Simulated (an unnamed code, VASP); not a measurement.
MgO in VASP and in the unnamed code

```xyz
12
Lattice="2.0806 -2.0806 0.0000 2.0806 0.0000 -2.0806 9.1027 8.3225 7.5422" Properties=species:S:1:pos:R:3 pbc="T T T"
Mg    5.2015    1.0403    3.1209
Mg    3.1209    1.0403    1.0403
Mg    7.2822    3.1209    3.1209
Mg   11.4434    5.2015    5.2015
Mg    7.2822    5.2015    5.2015
Mg    3.1209   -1.0403   -1.0403
O     5.2015    1.0403    1.0403
O     1.0403    1.0403    1.0403
O     5.2015    3.1209    3.1209
O     9.3628    5.2015    5.2015
O     9.3628    3.1209    3.1209
O     9.3628    7.2822    7.2822
```

Alike in both runs: task single point; functional LDA; k mesh 9 × 9 × 2; occupations gaussian, width 0.05 eV; no spin polarisation.

```csv
,VASP,unnamed code
version,VASP 6.6.1,unnamed code
potentials or method,"VASP PAW LDA potentials, release 64 (Mg, O), cutoff 520 eV","scalar-relativistic, plane waves, PAW"
valence electrons in the cell,48,96
```

```tsv
	VASP	unnamed code	unnamed code less VASP
gap on the k mesh at the Fermi level (eV)	4.54	4.53	-0.007
least direct gap on the mesh (eV)	4.54	4.53	-0.007
pressure (GPa)	8.8	9.9	+1.14
traceless stress, the component that is largest in VASP (GPa)	13.72	12.80	-0.912
rms of the force components (eV/Å)	3.258	3.032	-0.2263
```

LDA's correlation is that of Perdew and Zunger in VASP and of Perdew and Wang (1992) in the unnamed code. Atom by atom the forces differ by 0.227 eV/Å (rms over components). VASP's potentials hold 48 valence electrons a cell and the unnamed code's 96, so a difference there can come from the potentials and not from the codes.

Cost of the runs:

|  | VASP | unnamed code |
| --- | --- | --- |
| wall time | not given | 61 s |
| run on | 1 core | 2 threads |
| processor | Intel Xeon Platinum 8375C (Ice Lake) | Arm Neoverse N1 |
| launch command | `mpirun -np 1 vasp_std > vasp.out` | `dft run input.yaml --threads 2 --pin off --max-ram 4096MiB --backend cpu --events-out ev --progress --plain --runs-dir out` |

Each run was timed once on a host shared with other jobs, which can slow it. A time includes anything else that the run computed. The unnamed code was a development build. These times show the scale of the cost.
